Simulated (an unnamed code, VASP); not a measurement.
## One calculation of TaSi2Ge3, two programs

File INCAR:

```
SYSTEM = TaSi2Ge3
PREC     = Accurate       ! precision mode
ENCUT    = 600            ! plane-wave cutoff, eV
EDIFF    = 1E-6           ! SCF threshold, eV
ISMEAR   = 0              ! smearing method
SIGMA    = 0.1            ! smearing width, eV
LREAL    = .FALSE.        ! projectors in reciprocal space
LASPH    = .TRUE.         ! aspherical terms in the spheres
NELM     = 60             ! most SCF steps
ALGO     = Normal         ! electronic algorithm
ISIF     = 3              ! what is computed and relaxed
LWAVE    = .FALSE.        ! write WAVECAR
LCHARG   = .FALSE.        ! write CHGCAR
GGA      = PE             ! functional
IBRION   = 2              ! ionic algorithm
NSW      = 100            ! ionic steps
EDIFFG   = -0.01          ! ionic threshold
```

Contents of KPOINTS:

```
regular mesh
0
G
  12 12 4
  0 0 0
```

File POSCAR:

```
TaSi2Ge3
1.0
    4.3395468049      0.0000000000      0.0000000000
   -2.1697734024      3.7581577739      0.0000000000
    0.0000000000      0.0000000000     10.0212986475
Ta Si Ge
1 2 3
Direct
    0.0000000000      0.0000000000      0.5000000000
    0.3333333333      0.6666666667      0.0000000000
    0.6666666667      0.3333333333      0.0000000000
    0.0000000000      0.0000000000      0.7418475738
    0.0000000000      0.0000000000      0.2581524262
    0.0000000000      0.0000000000      0.0000000000
```

Input for the unnamed code:

```yaml
crystal:
  lattice:
    - [4.3395468049, 0.0, 0.0]
    - [-2.1697734024, 3.7581577739, 0.0]
    - [0.0, 0.0, 10.0212986475]
  atoms:
    - { symbol: Ta, position: [0.0, 0.0, 0.5] }
    - { symbol: Si, position: [0.3333333333, 0.6666666667, 0.0] }
    - { symbol: Si, position: [0.6666666667, 0.3333333333, 0.0] }
    - { symbol: Ge, position: [0.0, 0.0, 0.7418475738] }
    - { symbol: Ge, position: [0.0, 0.0, 0.2581524262] }
    - { symbol: Ge, position: [0.0, 0.0, 0.0] }
basis:
  ecutwfc: 420
kpoints:
  mp_grid: { grid: [12, 12, 4] }
hamiltonian:
  xc: pbe
scf:
  occupations: { method: gaussian, width: 0.1 }
output:
  forces: true
  stress: true
  eigenvalues: true
  write_density: true
  write_potential: true
  elf: true
  volumetric_format: npy
relax:
  adjacent_minimum: "off"
  f_tol: 0.01
  max_steps: 80
  cell: { stress_tol: 0.05 }
```

Alike in both runs: task relaxation of cell and atoms; functional PBE; k mesh 12 × 12 × 4; occupations gaussian, width 0.1 eV; no spin polarisation.

|  | VASP | unnamed code |
| --- | --- | --- |
| version | VASP 6.6.1 | unnamed code |
| potentials or method | VASP PAW PBE potentials, release 64 (Ta_pv, Si, Ge_d) | scalar-relativistic, plane waves, PAW |
| plane-wave cutoff (eV) | 600 | 420 |
| valence electrons in the cell | 61 | 63 |

```tsv
	VASP	unnamed code	unnamed code less VASP
gap on the k mesh at the Fermi level, each at its own relaxed structure (eV)	none	none	-
relaxed volume (Å³/atom)	27.72	27.73	+0.010
relaxed length of the cell vector where the two differ most in proportion (Å)	4.377	4.378	+0.0012
```

A gap of «none» marks a metal or a gap that the smearing closes. VASP's potentials hold 61 valence electrons a cell and the unnamed code's 63, so a difference there can come from the potentials and not from the codes.

Neither program's run includes spin-orbit coupling.

Run times:

|  | unnamed code | VASP |
| --- | --- | --- |
| wall time | 112 s | not given |
| run on | 1 thread | 1 core |
| processor | Arm Neoverse V2 | Intel Xeon Platinum 8259CL (Skylake/Cascade Lake) |
| launch command | `dft run input.yaml --threads 1 --pin off --max-ram 2560MiB --backend cpu --events-out ev --progress --plain --runs-dir out` | `mpirun -np 1 vasp_std > vasp.out` |

Each run was timed once on a host shared with other jobs, which can slow it. The unnamed code's time covers its whole relaxation, of 5 steps. The unnamed code was a development build. These times show the scale of the cost.
